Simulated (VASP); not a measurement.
# SnTe (Fm-3m) in VASP: single point with r2SCAN+rVV10

Aim: the single point of SnTe with r2SCAN+rVV10.

All numbers are computed with VASP 6.6.1; they aren't measurements. Logs are shortened: lines on timing, memory, paths and dates and some standing lists are left out, and cuts for length are marked.

## Step 1: The cell of the first run

Symmetry: Fm-3m, No. 225, cubic system. The conventional cell has a = 6.333 Å, b = 6.333 Å, c = 6.333 Å, α = 90.00°, β = 90.00°, γ = 90.00°. Within 4.2 Å of Sn (site symmetry m-3m) lie 6 Te at 3.17 Å. Within 4.2 Å of Te (site symmetry m-3m) lie 6 Sn at 3.17 Å.

## Step 2: Single point, r2SCAN+rVV10

Input file POSCAR:

```
SnTe
1.0
    0.0000000000      3.1666643540      3.1666643540
    3.1666643540      0.0000000000      3.1666643540
    3.1666643540      3.1666643540      0.0000000000
Sn Te
1 1
Direct
    0.0000000000      0.0000000000      0.0000000000
    0.5000000000      0.5000000000      0.5000000000
```

Input file INCAR.step1:

```
SYSTEM = SnTe
PREC = Accurate ; ENCUT = 550
ISMEAR = 0 ; SIGMA = 0.01
LREAL = .False. ; LASPH = .True.
NELM = 120 ; NBANDS = 17
GGA = PE ; ALGO = Normal
EDIFF = 1E-5 ; LWAVE = .True.
LCHARG = .False. ; GGA_COMPAT = .False.
```

Input file INCAR.step2:

```
SYSTEM = SnTe
PREC = Accurate ; ENCUT = 550
EDIFF = 1E-6 ; ISMEAR = 0
SIGMA = 0.01 ; LREAL = .False.
LASPH = .True. ; NELM = 120
ALGO = Normal ; ISIF = 2
LWAVE = .False. ; LCHARG = .False.
METAGGA = R2SCAN ; LMIXTAU = .True.
LUSE_VDW = .True. ; IVDW_NL = 2
BPARAM = 11.95 ; CPARAM = 0.0093
NBANDS = 17 ; ISTART = 1
GGA_COMPAT = .False.
```

Input file KPOINTS:

```
regular mesh
0
Gamma
  10 10 10
  0 0 0
```

Potentials or basis: VASP PAW PBE potentials, release 64 (Sn_d, Te).

Started as:

```bash
$ cat potpaw_PBE.64/Sn_d/POTCAR potpaw_PBE.64/Te/POTCAR > POTCAR
$ cp INCAR.step1 INCAR
$ mpirun -np 1 vasp_std > vasp.out
$ cp INCAR.step2 INCAR
$ mpirun -np 1 vasp_std > vasp.out
```

OUTCAR:

```text
SYSTEM = SnTe
   PREC = Accurate
   ENCUT = 550
   EDIFF = 1E-6
   ISMEAR = 0
   LREAL = .False.
   LASPH = .True.
   NELM = 120
   ISIF = 2
   METAGGA = R2SCAN
   IVDW_NL = 2
   BPARAM = 11.95
   ISTART = 1

 ion  position               nearest neighbor table
   1  0.000  0.000  0.000-   2 3.17   2 3.17   2 3.17   2 3.17   2 3.17   2 3.17
   2  0.500  0.500  0.500-   1 3.17   1 3.17   1 3.17   1 3.17   1 3.17   1 3.17

  LATTYP: Found a face centered cubic cell.
 ALAT       =     6.3333287080

  Lattice vectors:

 A1 = (   0.0000000000,   3.1666643540,   3.1666643540)
 A2 = (   3.1666643540,   0.0000000000,   3.1666643540)
 A3 = (   3.1666643540,   3.1666643540,   0.0000000000)

Analysis of symmetry for initial positions (statically):
=====================================================================
 Subroutine PRICEL returns:
 Original cell was already a primitive cell.

 Routine SETGRP: Setting up the symmetry group for a
 face centered cubic supercell.

 Subroutine GETGRP returns: Found 48 space group operations
 (whereof 48 operations were pure point group operations)
 out of a pool of 48 trial point group operations.

The static configuration has the point symmetry O_h .

Analysis of symmetry for dynamics (positions and initial velocities):
=====================================================================
 Subroutine PRICEL returns:
 Original cell was already a primitive cell.

 Routine SETGRP: Setting up the symmetry group for a
 face centered cubic supercell.

 Subroutine GETGRP returns: Found 48 space group operations
 (whereof 48 operations were pure point group operations)
 out of a pool of 48 trial point group operations.

The dynamic configuration has the point symmetry O_h .

 Subroutine INISYM returns: Found 48 space group operations
 (whereof 48 operations are pure point group operations),
 and found     1 'primitive' translations

----------------------------------------------------------------------------------------

                                     Primitive cell

  volume of cell :      63.5091

  direct lattice vectors                    reciprocal lattice vectors
     0.000000000  3.166664354  3.166664354    -0.157894852  0.157894852  0.157894852
     3.166664354  0.000000000  3.166664354     0.157894852 -0.157894852  0.157894852
     3.166664354  3.166664354  0.000000000     0.157894852  0.157894852 -0.157894852

  length of vectors
     4.478339677  4.478339677  4.478339677     0.273481906  0.273481906  0.273481906

  position of ions in fractional coordinates (direct lattice)
     0.000000000  0.000000000  0.000000000
     0.500000000  0.500000000  0.500000000

  ion indices of the primitive-cell ions
   primitive index   ion index
                 1           1
                 2           2

----------------------------------------------------------------------------------------

 KPOINTS: regular mesh

Automatic generation of k-mesh.
 Grid dimensions read from file:
 generate k-points for:   10   10   10

 Generating k-lattice:

  Cartesian coordinates                     Fractional coordinates (reciprocal lattice)
    -0.015789485  0.015789485  0.015789485     0.100000000  0.000000000  0.000000000
     0.015789485 -0.015789485  0.015789485     0.000000000  0.100000000  0.000000000
     0.015789485  0.015789485 -0.015789485     0.000000000  0.000000000  0.100000000

  Length of vectors
     0.027348191  0.027348191  0.027348191

  Shift w.r.t. Gamma in fractional coordinates (k-lattice)
     0.000000000  0.000000000  0.000000000

 Subroutine IBZKPT returns following result:
 ===========================================

 Found     47 irreducible k-points:

 Following reciprocal coordinates:
            Coordinates               Weight
  0.000000  0.000000  0.000000      1.000000
  0.100000  0.000000  0.000000      8.000000
  0.200000  0.000000  0.000000      8.000000
  0.300000  0.000000  0.000000      8.000000
  0.400000  0.000000  0.000000      8.000000
  0.500000  0.000000  0.000000      4.000000
[... 16 lines left out ...]
  0.300000  0.300000  0.000000      6.000000
  0.400000  0.300000  0.000000     24.000000
 [... further k-points ...]
   k-points           NKPTS =     47   k-points in BZ     NKDIM =     47   number of bands    NBANDS=     17
   number of dos      NEDOS =    301   number of ions     NIONS =      2
   total plane-waves  NPLWV =  46656
   dimension x,y,z NGX =    36 NGY =   36 NGZ =   36
   dimension x,y,z NGXF=    72 NGYF=   72 NGZF=   72
   ions per type =               1   1
   NGX,Y,Z   is equivalent  to a cutoff of  13.36, 13.36, 13.36 a.u.
   NGXF,Y,Z  is equivalent  to a cutoff of  26.73, 26.73, 26.73 a.u.
 SYSTEM =  SnTe
   PREC   = accura    normal or accurate (medium, high low for compatibility)
   ISTART =      1    job   : 0-new  1-cont  2-samecut
   ICHARG =      0    charge: 1-file 2-atom 10-const
   ISPIN  =      1    spin polarized calculation?
   LNONCOLLINEAR =      F non collinear calculations
   LSORBIT =      F    spin-orbit coupling
   LASPH  =      T    aspherical Exc in radial PAW
   ENCUT  =  550.0 eV  40.42 Ry    6.36 a.u.   8.56  8.56  8.56*2*pi/ulx,y,z
   NELM   =    120;   NELMIN=  2; NELMDL=  0     # of ELM steps
   EDIFF  = 0.1E-05   stopping-criterion for ELM
   LREAL  =      F    real-space projection
   EDIFFG = 0.1E-04   stopping-criterion for IOM
   NSW    =      0    number of steps for IOM
   IBRION =     -1    ionic relax: 0-MD 1-quasi-New 2-CG
   NFREE  =      0    steps in history (QN), initial steepest desc. (CG)
   ISIF   =      2    stress and relaxation
   ISYM   =      2    0-nonsym 1-usesym 2-fastsym
   POTIM  = 0.5000    time-step for ionic-motion
   TEBEG  =    0.0;   TEEND  =   0.0 temperature during run
   PSTRESS=    0.0 pullay stress
   NELECT =      20.0000    total number of electrons
   NUPDOWN=      -1.0000    fix difference up-down
   EMIN   =  10.00;   EMAX   =-10.00  energy-range for DOS
   EFERMI =   0.00;   METHOD = LEGACY
   ISMEAR =     0;   SIGMA  =   0.01  broadening in eV -4-tet -1-fermi 0-gaus
   EFERMI_NEDOS =   21; number of points for ismear=-14 and -15
   IALGO  =     38    algorithm
   IMIX   =      4    mixing-type and parameters
     AMIX     =   0.40;   BMIX     =  1.00
     AMIX_MAG =   1.60;   BMIX_MAG =  1.00
  volume/ion in A,a.u.               =      31.75       214.29
  Fermi-wavevector in a.u.,A,eV,Ry     =   1.113797  2.104772 16.878629  1.240544
  Thomas-Fermi vector in A             =   2.250386
   LORBIT       =      0    0 simple, 1 ext, 2 COOP (PROOUT), +10 PAW based schemes
   METAGGA = R2SCAN    functional components
   LHFCALC =     F    Hartree Fock is set to
   AEXX    =    0.0000 exact exchange contribution
   IVDW_NL    =     2    kernel type
   BPARAM     =11.9500
   IVDW    =     0    specifies the selected vdW correction
   LEPSILON=     F    determine dielectric tensor
   LRPA    =     F    only Hartree local field effects (RPA)
 non-spin polarized calculation
 Gauss-broadening in eV      SIGMA  =   0.01
  energy-cutoff  :      550.00
  volume of cell :       63.51
 maximum number of plane-waves:      1876
 NGX is ok and might be reduce to    36

 number of electron      20.0000000 magnetization

 Free energy of the ion-electron system (eV)
  ---------------------------------------------------
  ext. energy  EPLUGINS =         0.00000000
  ---------------------------------------------------
  free energy    TOTEN  =       -50.15152058 eV

  energy without entropy =      -50.15152051  energy(sigma->0) =      -50.15152054

 E-fermi :   6.8893     XC(G=0): -10.0385

 val. band max:        6.8638553659   @ k =   0.5000   0.0000   0.0000
 cond. band min:       6.9147408169   @ k =   0.5000   0.0000   0.0000
 fundamental gap:      0.0508854510
 Fermi energy:         6.8892980842

 k-point     1 :       0.0000    0.0000    0.0000
  band No.  band energies     occupation
      1     -15.9039      2.00000
      2     -15.9039      2.00000
      3     -15.8935      2.00000
      4     -15.8935      2.00000
      5     -15.8935      2.00000
      6      -6.5707      2.00000
[... 9 lines left out ...]
     16      11.7762      0.00000
     17      13.8338      0.00000

 k-point     2 :       0.1000    0.0000    0.0000
  band No.  band energies     occupation
      1     -15.9044      2.00000
      2     -15.9044      2.00000
      3     -15.8934      2.00000
      4     -15.8930      2.00000
      5     -15.8930      2.00000
      6      -6.4831      2.00000
[... 9 lines left out ...]
     16      11.9901      0.00000
     17      14.5156      0.00000

 k-point     3 :       0.2000    0.0000    0.0000
  band No.  band energies     occupation
      1     -15.9056      2.00000
      2     -15.9056      2.00000
      3     -15.8930      2.00000
      4     -15.8915      2.00000
      5     -15.8915      2.00000
      6      -6.2295      2.00000
[... 9 lines left out ...]
     16      12.5879      0.00000
     17      16.0256      0.00000

 k-point     4 :       0.3000    0.0000    0.0000
  band No.  band energies     occupation
      1     -15.9073      2.00000
      2     -15.9073      2.00000
      3     -15.8925      2.00000
      4     -15.8894      2.00000
      5     -15.8894      2.00000
      6      -5.8479      2.00000
[... 9 lines left out ...]
     16      13.5315      0.00000
     17      17.8987      0.00000
[... 343 lines left out ...]
      1     -15.9082      2.00000
      2     -15.9072      2.00000
      3     -15.8919      2.00000
      4     -15.8897      2.00000
      5     -15.8886      2.00000
      6      -5.7243      2.00000
[... 9 lines left out ...]
     16      15.1937      0.00000
     17      15.6359      0.00000

 k-point    23 :       0.3000    0.3000    0.0000
  band No.  band energies     occupation
      1     -15.9157      2.00000
      2     -15.9008      2.00000
      3     -15.8960      2.00000
      4     -15.8867      2.00000
      5     -15.8867      2.00000
      6      -5.6292      2.00000
[... 9 lines left out ...]
     16      15.6954      0.00000
     17      15.6954      0.00000

 k-point    24 :       0.4000    0.3000    0.0000
  band No.  band energies     occupation
      1     -15.9179      2.00000
      2     -15.9010      2.00000
      3     -15.8959      2.00000
      4     -15.8855      2.00000
      5     -15.8852      2.00000
      6      -5.3361      2.00000
[... 9 lines left out ...]
     16      16.4506      0.00000
     17      16.8012      0.00000

 [... further k-points ...]

------------------------ aborting loop because EDIFF is reached ----------------------------------------

  FORCE on cell =-STRESS in cart. coord.  units (eV):
  Direction    XX          YY          ZZ          XY          YZ          ZX
  --------------------------------------------------------------------------------------
  -------------------------------------------------------------------------------------
  Total        0.0422997      0.0422997      0.0422997      0.0000000      0.0000000      0.0000000
  in kB        1.0671164      1.0671164      1.0671164      0.0000000      0.0000000      0.0000000
  external PRESSURE =       1.0671164 kB  Pullay stress =       0.0000000 kB

 VOLUME and BASIS-vectors are now :
 -----------------------------------------------------------------------------
  energy-cutoff  :      550.00
  volume of cell :       63.51
      direct lattice vectors                 reciprocal lattice vectors
     0.000000000  3.166664354  3.166664354    -0.157894852  0.157894852  0.157894852
     3.166664354  0.000000000  3.166664354     0.157894852 -0.157894852  0.157894852
     3.166664354  3.166664354  0.000000000     0.157894852  0.157894852 -0.157894852

 POSITION                                       TOTAL-FORCE (eV/Angst)
 -----------------------------------------------------------------------------------
      0.00000      0.00000      0.00000        -0.000000      0.000000     -0.000000
      3.16666      3.16666      3.16666         0.000000     -0.000000      0.000000
 -----------------------------------------------------------------------------------
    total drift:                               -0.000000      0.000000      0.000000

  FREE ENERGIE OF THE ION-ELECTRON SYSTEM (eV)
  ---------------------------------------------------
  free  energy   TOTEN  =       -50.1515205789 eV

  energy  without entropy=      -50.1515205092  energy(sigma->0) =      -50.15152054
```

Run time: 5.8 min. Hardware: 1 thread of AMD EPYC 7R43 (Zen 3), shared host; peak memory 0.38 GiB.

What came out:

```yaml
Free_energy: -50.1515 eV
Pressure: 0.1 GPa
Band_gap_on_the_k_mesh: 0.05 eV
```

Caveat: semilocal functionals underestimate gaps, and a narrow one can read as zero; the PAW data sets were made with another functional, which shifts forces and pressure a little; spin-orbit coupling is left out, which moves the levels of the heavy elements.
